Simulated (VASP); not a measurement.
Set up this calculation in VASP 6.6.1, as the native input.

```yaml
Task: single point
Functional: PBE
Potentials_or_basis: VASP PAW PBE potentials, release 64 (Rh_pv, Bi_d)
Cutoff: 400 eV
k_mesh: 2 × 4 × 3
Occupations: gaussian, width 0.1 eV
Spin: no spin polarisation
Dipole_correction: no
Further_INCAR_settings: ALGO = Normal; EDIFF = 1e-06; NBANDS = 62
```

The structure of Bi3Rh4 lies in POSCAR:

```
Bi3Rh4
1.0
    6.2974860000      3.5395770000     -0.0581710000
   -2.1579880000      3.6414680000      0.0066930000
   -0.0448610000     -0.0152110000      5.6722770000
Rh Bi
4 3
Direct
    0.9477479978      0.9474286932     -0.0053722150
    0.5106198535      0.5175547252      0.9757582843
    0.9737245974      0.9712781284      0.5191251713
    0.5159080649      0.5034104049      0.4357505041
    0.1669875495      0.4707397109      0.2791981372
    0.6534956836      0.0096856678      0.2961896380
    0.3471333026      0.0336395815      0.8047145691
```

One way to write it, as run:

INCAR

```
PREC = Accurate ; ENCUT = 400
EDIFF = 1E-6 ; ISMEAR = 0
SIGMA = 0.1 ; LREAL = False
LASPH = True ; NELM = 120
ALGO = Normal ; ISIF = 2
LWAVE = False ; LCHARG = True
GGA = PE ; LELF = True
LVHAR = True ; NBANDS = 62
GGA_COMPAT = False
```

KPOINTS

```
Automatic mesh
0
Gamma
  2 4 3
```

Potentials or basis: VASP PAW PBE potentials, release 64 (Rh_pv, Bi_d).

Run with:

```sh
$ cat potpaw_PBE.64/Rh_pv/POTCAR potpaw_PBE.64/Bi_d/POTCAR > POTCAR
$ mpirun -np 1 vasp_std > vasp.out
```

It gave:

```json
{
 "Pressure": "-2.1 GPa",
 "Largest force": "3.670 eV/Å",
 "Band gap on the k mesh": "zero (an odd number of electrons rules out a gap without spin polarisation)"
}
```

Caveat: the k points lie up to 0.44 Å⁻¹ apart, too coarse for converged energies and pressures of a metal; spin-orbit coupling is left out, which moves the levels of the heavy elements; forces of over 1 eV/Å act on the atoms, so gaps and moduli don't describe the material at rest.

Run time: 90 s on 1 thread of Intel(R) Xeon(R) Processor (Emerald Rapids), on a shared host, peak memory 0.26 GiB.
